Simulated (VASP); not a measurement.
Set up this calculation in VASP 6.6.1, as the native input.

- Task: single point
- Functional: PBE
- Potentials or basis: VASP PAW PBE potentials, release 64 (S, Ga_d, Tl_d)
- Cutoff: 400 eV
- k mesh: 3 × 3 × 3
- Occupations: methfessel-paxton, width 0.15 eV
- Spin: no spin polarisation
- Dipole correction: no
- Further INCAR settings: ALGO = Normal; EDIFF = 1e-06; NBANDS = 40

The structure of TlGa2S4 lies in POSCAR:

```
TlGa2S4
1.0
    0.0000000000      5.5095020000      0.0000000000
    5.5095020000      0.0000000000      0.0000000000
    2.7547510000      2.7547510000     -5.1468710000
S Ga Tl
4 2 1
Direct
    0.4152937821      0.3926340208      0.7522858063
    0.5534671818      0.1594921909      0.2984601712
    0.8522754865      0.8299389850      0.7471755169
    0.1762422997      0.5666049858      0.2928662871
    0.7870908780      0.2366258814      0.4667457179
    0.4925734536      0.5248591302     -0.0289849891
   -0.0096929123      0.0041337457      0.0069912380
```

The input as run:

INCAR

```
SYSTEM = TlGa2S4
  ALGO = Normal
  EDIFF = 1E-6
  ENCUT = 400
  GGA = PE
  GGA_COMPAT = .FALSE.
  ISIF = 2
  ISMEAR = 1
  LASPH = .TRUE.
  LCHARG = .FALSE.
  LREAL = .FALSE.
  LWAVE = .FALSE.
  NBANDS = 40
  NELM = 120
  PREC = Accurate
  SIGMA = 0.15
```

KPOINTS

```
k-points
0
G
  3 3 3
  0 0 0
```

Potentials or basis: VASP PAW PBE potentials, release 64 (S, Ga_d, Tl_d).

The run is started by

```bash
$ cat potpaw_PBE.64/S/POTCAR potpaw_PBE.64/Ga_d/POTCAR potpaw_PBE.64/Tl_d/POTCAR > POTCAR
$ mpirun -np 1 vasp_std > vasp.out
```

Results of the run:

The pressure is 10.5 GPa, the largest force is 3.603 eV/Å and the band gap on the k mesh is zero (an odd number of electrons rules out a gap without spin polarisation).

Caveat: the k points lie up to 0.43 Å⁻¹ apart, too coarse for converged energies and pressures of a metal; spin-orbit coupling is left out, which moves the levels of the heavy elements; an odd number of electrons without spin polarisation forces a metal; a magnetic or distorted state may lie lower.

It took 79 s on 1 thread of Intel(R) Xeon(R) Processor (Emerald Rapids), with other jobs on the host, peak memory 0.24 GiB.
